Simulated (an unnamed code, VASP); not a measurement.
**One calculation of H, two programs**

Contents of INCAR:

```
SYSTEM = H
PREC = Accurate ; ENCUT = 520
EDIFF = 1E-7 ; ISMEAR = 0
SIGMA = 0.05 ; LREAL = .False.
LASPH = .True. ; NELM = 150
ALGO = Normal ; ISIF = 2
LWAVE = .False. ; LCHARG = .False.
ISPIN = 2 ; MAGMOM = 1.05 1.05
LORBIT = 11 ; GGA = PE
NBANDS = 12
```

Contents of KPOINTS:

```
Automatic mesh
0
Gamma
  6 6 6
  0 0 0
```

The input POSCAR:

```
H
1.0
    5.6985316262      0.0000000000      0.0000000000
   -2.8492658131      4.9350731526      0.0000000000
    0.0000000000      0.0000000000      4.3519000000
H
2
Direct
    0.3333333333      0.6666666667      0.2500000000
    0.6666666667      0.3333333333      0.7500000000
```

Input for the unnamed code:

```yaml
crystal:
  lattice:
    - [5.6985316262, 0.0, 0.0]
    - [-2.8492658131, 4.9350731526, 0.0]
    - [0.0, 0.0, 4.3519]
  atoms:
    - { symbol: H, position: [0.3333333333, 0.6666666667, 0.25], spin: 1.05 }
    - { symbol: H, position: [0.6666666667, 0.3333333333, 0.75], spin: 1.05 }
basis:
  ecutwfc: 520.0
kpoints:
  mp_grid: { grid: [6, 6, 6] }
hamiltonian:
  xc: pbe
scf:
  occupations: { method: gaussian, width: 0.05 }
output:
  forces: true
  stress: true
  eigenvalues: true
  populations: true
magnetization:
  spin_polarized: true
```

Alike in both runs: task single point; functional PBE; k mesh 6 × 6 × 6; occupations gaussian, width 0.05 eV; collinear spin.

```csv
,VASP,unnamed code
version,VASP 6.6.1,unnamed code
potentials or method,"VASP PAW PBE potentials, release 64 (H)","scalar-relativistic, plane waves, PAW"
plane-wave cutoff (eV),520,520
valence electrons in the cell,2,2
```

The unnamed code gave:

| Quantity | Value |
| --- | --- |
| gap on the k mesh at the Fermi level (eV) | 6.63 |
| least direct gap on the mesh (eV) | 6.63 |
| pressure (GPa) | 0.0 |
| net moment per atom (μB) | 1.00 |
| size of the moment on the site where the two differ most (μB) | 0.96 |

Estimate VASP's values.

gap on the k mesh at the Fermi level (eV): 6.81; least direct gap on the mesh (eV): 7.19; pressure (GPa): 0.0; net moment per atom (μB): 1.00; size of the moment on the site where the two differ most (μB): 0.38.

Site moments also hang on the region over which each program counts them. The unnamed code's warnings: band edge not confirmed under output density, nearly empty spin channel levels not settled.

Run times:

- unnamed code: 13 s of wall time on 1 thread of an Arm Neoverse V1, started by `dft run input.yaml --threads 1 --pin off --max-ram 2048MiB --backend cpu --events-out ev --progress --plain --runs-dir out`.

Each run was timed once on a host shared with other jobs, which can slow it. A run may also have computed things that aren't shown. The unnamed code was a development build.
